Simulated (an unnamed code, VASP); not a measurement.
**One calculation of FeBiO4, two programs**

```xyz
6
Lattice="3.3957 -3.3477 0.0000 3.3957 3.3477 0.0000 0.0000 0.0000 3.2607" Properties=species:S:1:pos:R:3 pbc="T T T"
Fe    3.3957    0.0000    1.6304
Bi    0.0000    0.0000    0.0000
O     2.2348    0.0000    0.0000
O     4.5567    0.0000    0.0000
O     3.3957    1.8392    1.6304
O     3.3957   -1.8392    1.6304
```

Alike in both runs: functional PBE; k mesh 8 × 8 × 12; occupations gaussian, width 0.1 eV; collinear spin.

The unnamed code relaxed the structure, and its values are those at the end. VASP's run is a single point on that final structure, the one shown.

```csv
,VASP,unnamed code
version,VASP 6.6.1,unnamed code
potentials or method,"VASP PAW PBE potentials, release 64 (Fe, Bi_d, O)","scalar-relativistic, plane waves, PAW"
plane-wave cutoff (eV),520,420
valence electrons in the cell,47,55
```

```tsv
	VASP	unnamed code	unnamed code less VASP
gap on the k mesh at the Fermi level (eV)	none	none	-
pressure (GPa)	0.3	0.0	-0.34
rms of the force components (eV/Å)	0.050	0.001	-0.0490
net moment per atom (μB)	0.47	0.47	+0.002
size of the moment on the site where the two differ most (μB)	2.42	2.22	-0.197
```

Site moments also hang on the region over which each program counts them. A gap of «none» marks a metal or a gap that the smearing closes. The functional is the same, so the differences come from potentials, cutoffs and numerics. VASP's potentials hold 47 valence electrons a cell and the unnamed code's 55, so a difference there can come from the potentials and not from the codes.

Neither program's run includes spin-orbit coupling.

Run times:

- unnamed code: 30 s of wall time on 4 threads of an Intel Xeon 6975P-C (Granite Rapids), started by `dft run input.yaml --threads 4 --pin off --max-ram 12288MiB --backend cpu --events-out ev --progress --plain --runs-dir out`.

Each time is that of a single run on a shared host, so it is rough. The unnamed code's time covers its whole relaxation, of 4 steps. The unnamed code was a development build. These times show the scale of the cost.
